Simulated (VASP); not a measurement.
The system is CsBr.

```
Cs Br
1.0
     0.00000    3.51427    3.51427
     3.51427    0.00000    3.51427
     3.51427    3.51427    0.00000
Cs Br
1 1
Direct
  0.00000 0.00000 0.00000
  0.50000 0.50000 0.50000
```

Base run:

| Property | Result |
| --- | --- |
| Program | VASP 6.6.1 |
| Functional | PBE |
| Dispersion | D3(BJ) |
| Potentials or basis | VASP PAW PBE potentials, release 64 (Cs_sv, Br) |
| Cutoff | 500 eV |
| k mesh | 5 × 5 × 5 |
| Occupations | fermi-dirac, width 0.0453 eV |
| Spin | no spin polarisation |

Its results: band gap on the k mesh 4.65 eV; pressure 1.6 GPa.

**Question.** The run is repeated on the same cell with these changes: dispersion from D3(BJ) to none; further incar settings from ALGO = Normal; EDIFF = 1e-06; NBANDS = 15; ISYM = 0 to ALGO = Normal; EDIFF = 1e-06; NBANDS = 15. What comes out?

**Answer.** Band gap on the k mesh 4.65 eV; pressure 2.3 GPa.

Caveats: spin-orbit coupling is left out, which moves the levels of the heavy elements; an odd mesh through Γ misses points on the zone boundary, where band edges can lie; three body term missing (at least some runs).

Wall times with 2 atoms in the input: PBE single point, 10 s; PBE+D3(BJ) single point, 45 s. They ran on one MPI rank of Intel Xeon Platinum 8375C (Ice Lake). Launch command: `mpirun -np 1 vasp_std > vasp.out`. This isn't a like-for-like benchmark. The hosts were shared with other jobs, which can slow a run.
